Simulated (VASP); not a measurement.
# GaAs in VASP: single point with PBE

Aim: the single point of GaAs with PBE.

All numbers are computed with VASP 6.6.1; they aren't measurements. Logs are shortened: lines on timing, memory, paths and dates and some standing lists are left out, and cuts for length are marked.

## 1. The cell of the first run

The cell holds a slab with vacuum, 6 atoms: a = 4.063 Å, b = 4.063 Å, c = 28.713 Å, α = 90.00°, β = 90.00°, γ = 90.00°.

## 2. Single point, PBE

File INCAR:

```
PREC = Accurate
ENCUT = 520
EDIFF = 1E-6
ISMEAR = 0
SIGMA = 0.1
LREAL = False
LASPH = True
NELM = 80
ALGO = Fast
ISIF = 2
LWAVE = False
LCHARG = False
LDIPOL = True
IDIPOL = 3
DIPOL = 0.5 0.5 0.387
GGA = PE
NBANDS = 36
```

File KPOINTS:

```
regular mesh
0
Gamma
  9 9 1
```

File POSCAR:

```
GaAs
1.0
    4.0626003656      0.0000000000      0.0000000000
    0.0000000000      4.0626003656      0.0000000000
    0.0000000000      0.0000000000     28.7128883116
As Ga
3 3
Direct
    0.0007162502      0.5000000000      0.2611047013
    0.5006904574      0.0000000000      0.3625044793
    0.0007314204      0.5000000000      0.4631621623
    0.5007227885      0.5000000000      0.3100844174
    0.0006903247      0.0000000000      0.4108381419
    0.5007547693      0.5000000000      0.5123926743
```

Potentials or basis: VASP PAW PBE potentials, release 64 (As, Ga_d).

Launch:

```sh
$ cat potpaw_PBE.64/As/POTCAR potpaw_PBE.64/Ga_d/POTCAR > POTCAR
$ mpirun -np 1 vasp_std > vasp.out
```

OUTCAR:

```text
PREC = Accurate
   ENCUT = 520
   EDIFF = 1E-6
   ISMEAR = 0
   LREAL = False
   LASPH = True
   NELM = 80
   ISIF = 2
   GGA = PE

 ion  position               nearest neighbor table
   1  0.001  0.500  0.261-   4 2.47   4 2.47
   2  0.501  0.000  0.363-   5 2.46   5 2.46   4 2.53   4 2.53
   3  0.001  0.500  0.463-   6 2.47   6 2.47   5 2.53   5 2.53
   4  0.501  0.500  0.310-   1 2.47   1 2.47   2 2.53   2 2.53
   5  0.001  0.000  0.411-   2 2.46   2 2.46   3 2.53   3 2.53
   6  0.501  0.500  0.512-   3 2.47   3 2.47

  LATTYP: Found a simple tetragonal cell.
 ALAT       =     4.0626003656
 C/A-ratio  =     7.0676132840

  Lattice vectors:

 A1 = (   4.0626003656,   0.0000000000,   0.0000000000)
 A2 = (   0.0000000000,   4.0626003656,   0.0000000000)
 A3 = (   0.0000000000,   0.0000000000,  28.7128883116)

Analysis of symmetry for initial positions (statically):
=====================================================================
 Subroutine PRICEL returns:
 Original cell was already a primitive cell.

 Routine SETGRP: Setting up the symmetry group for a
 simple tetragonal supercell.

 Subroutine GETGRP returns: Found  2 space group operations
 (whereof  2 operations were pure point group operations)
 out of a pool of 16 trial point group operations.

The static configuration has the point symmetry C_1h.

Analysis of symmetry for dynamics (positions and initial velocities):
=====================================================================
 Subroutine PRICEL returns:
 Original cell was already a primitive cell.

 Routine SETGRP: Setting up the symmetry group for a
 simple tetragonal supercell.

 Subroutine GETGRP returns: Found  2 space group operations
 (whereof  2 operations were pure point group operations)
 out of a pool of 16 trial point group operations.

The dynamic configuration has the point symmetry C_1h.

 Subroutine INISYM returns: Found  2 space group operations
 (whereof  2 operations are pure point group operations),
 and found     1 'primitive' translations

----------------------------------------------------------------------------------------

                                     Primitive cell

  volume of cell :     473.8982

  direct lattice vectors                    reciprocal lattice vectors
     4.062600366  0.000000000  0.000000000     0.246147765  0.000000000  0.000000000
     0.000000000  4.062600366  0.000000000     0.000000000  0.246147765  0.000000000
     0.000000000  0.000000000 28.712888312     0.000000000  0.000000000  0.034827566

  length of vectors
     4.062600366  4.062600366 28.712888312     0.246147765  0.246147765  0.034827566

  position of ions in fractional coordinates (direct lattice)
     0.000716250  0.500000000  0.261104701
     0.500690457  0.000000000  0.362504479
     0.000731420  0.500000000  0.463162162
     0.500722788  0.500000000  0.310084417
     0.000690325  0.000000000  0.410838142
     0.500754769  0.500000000  0.512392674

  ion indices of the primitive-cell ions
   primitive index   ion index
                 1           1
                 2           2
                 3           3
                 4           4
                 5           5
                 6           6

----------------------------------------------------------------------------------------

 KPOINTS: regular mesh

Automatic generation of k-mesh.
 Grid dimensions read from file:
 generate k-points for:    9    9    1

 Generating k-lattice:

  Cartesian coordinates                     Fractional coordinates (reciprocal lattice)
     0.027349752  0.000000000  0.000000000     0.111111111  0.000000000  0.000000000
     0.000000000  0.027349752  0.000000000     0.000000000  0.111111111  0.000000000
     0.000000000  0.000000000  0.034827566     0.000000000  0.000000000  1.000000000

  Length of vectors
     0.027349752  0.027349752  0.034827566

  Shift w.r.t. Gamma in fractional coordinates (k-lattice)
     0.000000000  0.000000000  0.000000000

 Subroutine IBZKPT returns following result:
 ===========================================

 Found     25 irreducible k-points:

 Following reciprocal coordinates:
            Coordinates               Weight
  0.000000  0.000000  0.000000      1.000000
  0.111111  0.000000  0.000000      2.000000
  0.000000  0.111111  0.000000      2.000000
  0.222222  0.000000  0.000000      2.000000
  0.000000  0.222222  0.000000      2.000000
  0.333333  0.000000  0.000000      2.000000
[... 16 lines left out ...]
  0.444444  0.333333  0.000000      4.000000
 -0.333333  0.444444  0.000000      4.000000
   k-points           NKPTS =     25   k-points in BZ     NKDIM =     25   number of bands    NBANDS=     36
   number of dos      NEDOS =    301   number of ions     NIONS =      6
   total plane-waves  NPLWV = 194400
   dimension x,y,z NGX =    30 NGY =   30 NGZ =  216
   dimension x,y,z NGXF=    60 NGYF=   60 NGZF=  432
   ions per type =               3   3
   NGX,Y,Z   is equivalent  to a cutoff of  12.28, 12.28, 12.51 a.u.
   NGXF,Y,Z  is equivalent  to a cutoff of  24.55, 24.55, 25.01 a.u.
 SYSTEM =  unknown system
   PREC   = accura    normal or accurate (medium, high low for compatibility)
   ISTART =      0    job   : 0-new  1-cont  2-samecut
   ICHARG =      2    charge: 1-file 2-atom 10-const
   ISPIN  =      1    spin polarized calculation?
   LNONCOLLINEAR =      F non collinear calculations
   LSORBIT =      F    spin-orbit coupling
   LASPH  =      T    aspherical Exc in radial PAW
   ENCUT  =  520.0 eV  38.22 Ry    6.18 a.u.   7.55  7.55 53.39*2*pi/ulx,y,z
   NELM   =     80;   NELMIN=  2; NELMDL= -5     # of ELM steps
   EDIFF  = 0.1E-05   stopping-criterion for ELM
   LREAL  =      F    real-space projection
   EDIFFG = 0.1E-04   stopping-criterion for IOM
   NSW    =      0    number of steps for IOM
   IBRION =     -1    ionic relax: 0-MD 1-quasi-New 2-CG
   NFREE  =      0    steps in history (QN), initial steepest desc. (CG)
   ISIF   =      2    stress and relaxation
   ISYM   =      2    0-nonsym 1-usesym 2-fastsym
   POTIM  = 0.5000    time-step for ionic-motion
   TEBEG  =    0.0;   TEEND  =   0.0 temperature during run
   PSTRESS=    0.0 pullay stress
   NELECT =      54.0000    total number of electrons
   NUPDOWN=      -1.0000    fix difference up-down
   EMIN   =  10.00;   EMAX   =-10.00  energy-range for DOS
   EFERMI =   0.00;   METHOD = LEGACY
   ISMEAR =     0;   SIGMA  =   0.10  broadening in eV -4-tet -1-fermi 0-gaus
   EFERMI_NEDOS =   21; number of points for ismear=-14 and -15
   IALGO  =     68    algorithm
   IMIX   =      4    mixing-type and parameters
     AMIX     =   0.40;   BMIX     =  1.00
     AMIX_MAG =   1.60;   BMIX_MAG =  1.00
  volume/ion in A,a.u.               =      78.98       533.00
  Fermi-wavevector in a.u.,A,eV,Ry     =   0.793678  1.499834  8.570649  0.629925
  Thomas-Fermi vector in A             =   1.899661
   LORBIT       =      0    0 simple, 1 ext, 2 COOP (PROOUT), +10 PAW based schemes
   GGA     = PE    functional components
   LHFCALC =     F    Hartree Fock is set to
   AEXX    =    0.0000 exact exchange contribution
   IVDW    =     0    specifies the selected vdW correction
   LEPSILON=     F    determine dielectric tensor
   LRPA    =     F    only Hartree local field effects (RPA)
 non-spin polarized calculation
 RMM-DIIS sequential band-by-band and
 Gauss-broadening in eV      SIGMA  =   0.10
  energy-cutoff  :      520.00
  volume of cell :      473.90
 maximum number of plane-waves:     12819
 NGX is ok and might be reduce to    30

 dipolmoment           0.000000      0.000000      0.000016 electrons x Angstroem

 number of electron      54.0000054 magnetization

 dipolmoment           0.000000      0.000000     -0.118166 electrons x Angstroem

 Free energy of the ion-electron system (eV)
  ---------------------------------------------------
  ext. energy  EPLUGINS =         0.00000000
  ---------------------------------------------------
  free energy    TOTEN  =       -21.83086411 eV

  energy without entropy =      -21.81601459  energy(sigma->0) =      -21.82343935

 E-fermi :  -2.5017     XC(G=0):  -3.4407

 val. band max:       -2.5422012713   @ k =  -0.1111   0.2222   0.0000
 cond. band min:      -2.4858062121   @ k =   0.2222   0.1111   0.0000
 fundamental gap:      0.0563950592
 Fermi energy:        -2.5017194882

 k-point     1 :       0.0000    0.0000    0.0000
  band No.  band energies     occupation
      1     -17.3795      2.00000
      2     -17.3228      2.00000
      3     -17.2943      2.00000
      4     -17.2738      2.00000
      5     -17.2666      2.00000
      6     -17.2640      2.00000
[... 28 lines left out ...]
     35       2.0183      0.00000
     36       2.8467      0.00000

 k-point     2 :       0.1111    0.0000    0.0000
  band No.  band energies     occupation
      1     -17.3763      2.00000
      2     -17.3217      2.00000
      3     -17.2938      2.00000
      4     -17.2750      2.00000
      5     -17.2698      2.00000
      6     -17.2664      2.00000
[... 28 lines left out ...]
     35       1.7222      0.00000
     36       2.7541      0.00000

 k-point     3 :       0.0000    0.1111    0.0000
  band No.  band energies     occupation
      1     -17.3798      2.00000
      2     -17.3206      2.00000
      3     -17.2947      2.00000
      4     -17.2764      2.00000
      5     -17.2676      2.00000
      6     -17.2629      2.00000
[... 28 lines left out ...]
     35       2.0813      0.00000
     36       2.9164      0.00000
[... 742 lines left out ...]
 k-point    23 :       0.4444    0.3333    0.0000
  band No.  band energies     occupation
      1     -17.3649      2.00000
      2     -17.3237      2.00000
      3     -17.3169      2.00000
      4     -17.2863      2.00000
      5     -17.2798      2.00000
      6     -17.2597      2.00000
[... 28 lines left out ...]
     35       3.1775      0.00000
     36       3.5056      0.00000

 k-point    24 :      -0.3333    0.4444    0.0000
  band No.  band energies     occupation
      1     -17.3750      2.00000
      2     -17.3164      2.00000
      3     -17.3113      2.00000
      4     -17.2880      2.00000
      5     -17.2783      2.00000
      6     -17.2553      2.00000
[... 28 lines left out ...]
     35       2.7858      0.00000
     36       3.5308      0.00000

 [... further k-points ...]

------------------------ aborting loop because EDIFF is reached ----------------------------------------

 vacuum level on the upper side and lower side of the slab       (xc-potential included)        -0.729         0.541

  FORCE on cell =-STRESS in cart. coord.  units (eV):
  Direction    XX          YY          ZZ          XY          YZ          ZX
  --------------------------------------------------------------------------------------
  -------------------------------------------------------------------------------------
  Total        0.2781242     -1.4461404      0.4955902      0.0000000      0.0000000     -0.0012758
  in kB        0.9402952     -4.8891791      1.6755145      0.0000000      0.0000000     -0.0043132
  external PRESSURE =      -0.7577898 kB  Pullay stress =       0.0000000 kB

 VOLUME and BASIS-vectors are now :
 -----------------------------------------------------------------------------
  energy-cutoff  :      520.00
  volume of cell :      473.90
      direct lattice vectors                 reciprocal lattice vectors
     4.062600366  0.000000000  0.000000000     0.246147765  0.000000000  0.000000000
     0.000000000  4.062600366  0.000000000     0.000000000  0.246147765  0.000000000
     0.000000000  0.000000000 28.712888312     0.000000000  0.000000000  0.034827566

 POSITION                                       TOTAL-FORCE (eV/Angst)
 -----------------------------------------------------------------------------------
      0.00291      2.03130      7.49707         0.000309      0.000000      0.091153
      2.03411      0.00000     10.40855         0.000309      0.000000      0.025369
      0.00297      2.03130     13.29872         0.000833      0.000000     -0.330244
      2.03424      2.03130      8.90342        -0.000251      0.000000     -0.134675
      0.00280      0.00000     11.79635        -0.000241      0.000000     -0.005609
      2.03437      2.03130     14.71227        -0.000957      0.000000      0.354005
 -----------------------------------------------------------------------------------
    total drift:                               -0.001252      0.000000      0.000142

  FREE ENERGIE OF THE ION-ELECTRON SYSTEM (eV)
  ---------------------------------------------------
  free  energy   TOTEN  =       -21.8308641094 eV

  energy  without entropy=      -21.8160145940  energy(sigma->0) =      -21.82343935

 vacuum level on the upper side and lower side of the slab         1.813         3.106
```

Run time: 8.9 min. Hardware: 1 thread of Intel Xeon Platinum 8488C (Sapphire Rapids), shared host; peak memory 0.67 GiB.

What came out:

```
Free energy            : -21.8309 eV
Largest force          : 0.354 eV/Å
Band gap on the k mesh : zero (bands 27 and 28 overlap by 0.67 eV)
```

Forces in eV/Å, atoms in the order of the input:
```
As   0.000  0.000  0.091
As   0.000  0.000  0.025
As   0.001  0.000 -0.330
Ga   0.000  0.000 -0.135
Ga   0.000  0.000 -0.006
Ga  -0.001  0.000  0.354
```

The gap in the log of VASP goes by the Fermi energy; the results here count the filled bands.